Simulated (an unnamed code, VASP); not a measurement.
S in VASP and in the unnamed code

```
S
1.0
     0.00000    3.01348    3.17647
     1.38340    0.00000    3.17647
     1.38340    3.01348    0.00000
S
1
Direct
  0.50000 0.50000 0.50000
```

Alike in both runs: task relaxation of cell and atoms; functional PBE; k mesh 8 × 8 × 8; occupations gaussian, width 0.1 eV; no spin polarisation.

```csv
,VASP,unnamed code
version,VASP 6.6.1,unnamed code
potentials or method,"VASP PAW PBE potentials, release 64 (S)","scalar-relativistic, plane waves, PAW"
plane-wave cutoff (eV),600,420
valence electrons in the cell,6,6
```

The unnamed code gave:

- gap on the k mesh at the Fermi level, each at its own relaxed structure (eV): none
- relaxed volume (Å³/atom): 25.36
- relaxed length of the cell vector where the two differ most in proportion (Å): 4.638

**Question.** Which values does VASP return?

**Answer.** gap on the k mesh at the Fermi level, each at its own relaxed structure (eV): none; relaxed volume (Å³/atom): 25.27; relaxed length of the cell vector where the two differ most in proportion (Å): 4.630.

A gap of «none» marks a metal or a gap that the smearing closes.

Time and hardware:

|  | VASP | unnamed code |
| --- | --- | --- |
| wall time | not given | 22 s |
| run on | 1 core | 1 thread |
| processor | Intel Xeon 6975P-C | Arm Neoverse V2 |
| launch command | `mpirun -np 1 vasp_std > vasp.out` | `dft run input.yaml --threads 1 --pin off --max-ram 2560MiB --backend cpu --events-out ev --progress --plain --runs-dir out` |

Each run was timed once on a host shared with other jobs, which can slow it. The unnamed code's time covers its whole relaxation, of 16 steps. The unnamed code was a development build.
